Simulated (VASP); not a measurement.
A run of VASP 6.6.1 is set up as follows.

POSCAR

```
MgSe
1.0
    0.0000000000      2.7255000000      2.7255000000
    2.7255000000      0.0000000000      2.7255000000
    2.7255000000      2.7255000000      0.0000000000
Mg Se
1 1
Direct
    0.0000000000      0.0000000000      0.0000000000
    0.4931205283      0.4931205283      0.5068794717
```

File INCAR.step1:

```
ALGO     = Normal         # electronic algorithm
EDIFF    = 1E-5           # SCF threshold, eV
ENCUT    = 660            # plane-wave cutoff, eV
GGA      = PE             # functional
GGA_COMPAT= F            
ISMEAR   = 0              # smearing method
LASPH    = T              # aspherical terms in the spheres
LCHARG   = F              # write CHGCAR
LREAL    = F              # projectors in reciprocal space
LWAVE    = T              # write WAVECAR
NBANDS   = 11             # bands
NELM     = 120            # most SCF steps
PREC     = Accurate       # precision mode
SIGMA    = 0.05           # smearing width, eV
```

INCAR.step2

```
ALGO     = Normal         # electronic algorithm
EDIFF    = 1E-6           # SCF threshold, eV
ENCUT    = 660            # plane-wave cutoff, eV
GGA_COMPAT= F            
ISIF     = 2              # what is computed and relaxed
ISMEAR   = 0              # smearing method
ISTART   = 1            
LASPH    = T              # aspherical terms in the spheres
LCHARG   = F              # write CHGCAR
LMIXTAU  = T            
LREAL    = F              # projectors in reciprocal space
LWAVE    = F              # write WAVECAR
METAGGA  = R2SCAN         # meta-GGA
NBANDS   = 11             # bands
NELM     = 120            # most SCF steps
PREC     = Accurate       # precision mode
SIGMA    = 0.05           # smearing width, eV
```

Contents of KPOINTS:

```
k-points
0
Gamma
  8 8 8
```

Potentials or basis: VASP PAW PBE potentials, release 64 (Mg, Se).

Run with:

```sh
$ cat potpaw_PBE.64/Mg/POTCAR potpaw_PBE.64/Se/POTCAR > POTCAR
$ cp INCAR.step1 INCAR
$ mpirun -np 1 vasp_std > vasp.out
$ cp INCAR.step2 INCAR
$ mpirun -np 1 vasp_std > vasp.out
```

Problem. What does it give for the pressure?

Solution. 0.5 GPa.

Problem. What does it give for the largest force?

Solution. 0.091 eV/Å.

Stress tensor (GPa, compression positive):
```
0.47 0.00 0.00
0.00 0.47 0.00
0.00 0.00 0.62
```

Caveat: the cell differs from its parent crystal (all Se atoms moved +0.037 Å, as atom 2 towards its neighbour atom 1 (Mg) at 2.725 Å); the PAW data sets were made with another functional, which shifts forces and pressure a little.

Run time: the r2SCAN single point behind this (2 atoms in its input) took 64 s (wall time) on one MPI rank of Intel Xeon Platinum 8559C (Emerald Rapids). The host was shared with other jobs.
